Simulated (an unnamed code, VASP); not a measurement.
## GaPtC4N4: VASP beside the unnamed code

```
Ga Pt C N
1.0
     7.28963    0.00000    0.00000
     0.00000    7.28963    0.00000
     0.00000    0.00000    3.58060
Ga Pt C N
1 1 4 4
Direct
  0.00000 0.00000 0.00000
  0.50000 0.50000 0.00000
  0.19747 0.80253 0.00000
  0.80253 0.19747 0.00000
  0.19747 0.19747 0.00000
  0.80253 0.80253 0.00000
  0.31063 0.68937 0.00000
  0.68937 0.31063 0.00000
  0.31063 0.31063 0.00000
  0.68937 0.68937 0.00000
```

Alike in both runs: functional PBE; k mesh 4 × 4 × 4; occupations gaussian, width 0.1 eV; no spin polarisation.

The unnamed code relaxed the structure, and its values are those at the end. VASP's run is a single point on that final structure, the one shown.

|  | VASP | unnamed code |
| --- | --- | --- |
| version | VASP 6.6.1 | unnamed code |
| potentials or method | VASP PAW PBE potentials, release 64 (Ga_d, Pt_sv_GW, C, N) | scalar-relativistic, plane waves, PAW |
| plane-wave cutoff (eV) | 700 | 420 |
| valence electrons in the cell | 67 | 67 |

The unnamed code gave:

| Item | Value |
| --- | --- |
| gap on the k mesh at the Fermi level (eV) | none |
| pressure (GPa) | 0.0 |
| rms of the force components (eV/Å) | 0.005 |

Which values does VASP return?

gap on the k mesh at the Fermi level (eV): none; pressure (GPa): 0.2; rms of the force components (eV/Å): 0.188.

A gap of «none» marks a metal or a gap that the smearing closes. One of these differences is far larger than is usual between the two programs; its cause wasn't traced.

The k mesh is coarse, so the values compare programs but aren't converged. Neither program's run includes spin-orbit coupling. Noted on VASP's run: the standard files for N, O and F lose accuracy on very short bonds.

Time and hardware:

|  | VASP | unnamed code |
| --- | --- | --- |
| wall time | not given | 66 s |
| run on | 1 core | 1 thread |
| processor | AMD EPYC 9R45 (Zen 5) | Arm Neoverse V1 |
| launch command | `mpirun -np 1 vasp_std > vasp.out` | `dft run input.yaml --threads 1 --pin off --max-ram 2560MiB --backend cpu --events-out ev --progress --plain --runs-dir out` |

Each time is that of a single run on a host shared with other jobs, which can slow it. The unnamed code's time covers its whole relaxation, of 6 steps. The unnamed code was a development build.
